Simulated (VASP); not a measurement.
Crystal: BiO.

```
Bi O
1.0
     1.99990    1.15464    3.12233
    -1.99990    1.15464    3.12233
     0.00000   -2.30928    3.12233
Bi O
1 1
Direct
  0.00727 0.00727 0.00727
  0.26773 0.26773 0.26773
```

```yaml
Program: VASP 6.6.1
Task: relaxation of the atoms
Functional: PBE
Potentials_or_basis: VASP PAW PBE potentials, release 64 (Bi_d, O)
Cutoff: 520 eV
k_mesh: 1 × 6 × 5
Occupations: gaussian, width 0.1 eV
Spin: no spin polarisation
```

At the start: pressure 1.6 GPa; volume 21.63 Å³/atom.

**Question.** Where does the relaxation end?

**Answer.** Over 16 steps the energy falls by 994.7 meV/atom; space group R3m (No. 160, to 0.1 Å) before, C2/m (No. 12, to 0.1 Å).

The path:
| step | energy change (eV) | largest force (eV/Å) | pressure (GPa) |
| --- | --- | --- | --- |
| 1 | 0.0000 | 0.9609 | 1.64 |
| 2 | -0.0858 | 0.8955 | 2.16 |
| 3 | -0.2900 | 0.6134 | 6.74 |
| 4 | -0.9568 | 2.7122 | 21.55 |
| 5 | -0.7647 | 2.8643 | 20.68 |
| 6 | -1.8801 | 2.9580 | 25.43 |
| 7 | -1.7697 | 2.9496 | 25.07 |
| 8 | -1.9113 | 2.7834 | 25.40 |
| 9 | -1.9380 | 2.1512 | 25.15 |
| 10 | -1.9427 | 1.8069 | 25.01 |
| 11 | -1.9585 | 1.4520 | 24.93 |
| 12 | -1.9848 | 0.4250 | 24.79 |
| 13 | -1.9865 | 0.2404 | 24.78 |
| 14 | -1.9870 | 0.2177 | 24.78 |
| 15 | -1.9883 | 0.1501 | 24.78 |
| 16 | -1.9895 | 0.0157 | 24.78 |

Final structure:
```
CELL_PARAMETERS angstrom
1.99990 1.15464 3.12233
-1.99990 1.15464 3.12233
0.00000 -2.30928 3.12233
ATOMIC_POSITIONS crystal
Bi 0.88753 0.13767 0.13729
O 0.38747 0.13733 0.13771
```

Caveat: the k points lie up to 1.63 Å⁻¹ apart, too coarse for converged energies and pressures of a metal; an odd number of electrons without spin polarisation forces a metal; a magnetic or distorted state may lie lower.

Time and hardware: the PBE relaxation behind this (2 atoms in its input) took 1.7 min on one MPI rank of Intel Xeon Platinum 8375C (Ice Lake). Launch command: `mpirun -np 1 vasp_std > vasp.out`. The host was shared, so the time is rough.
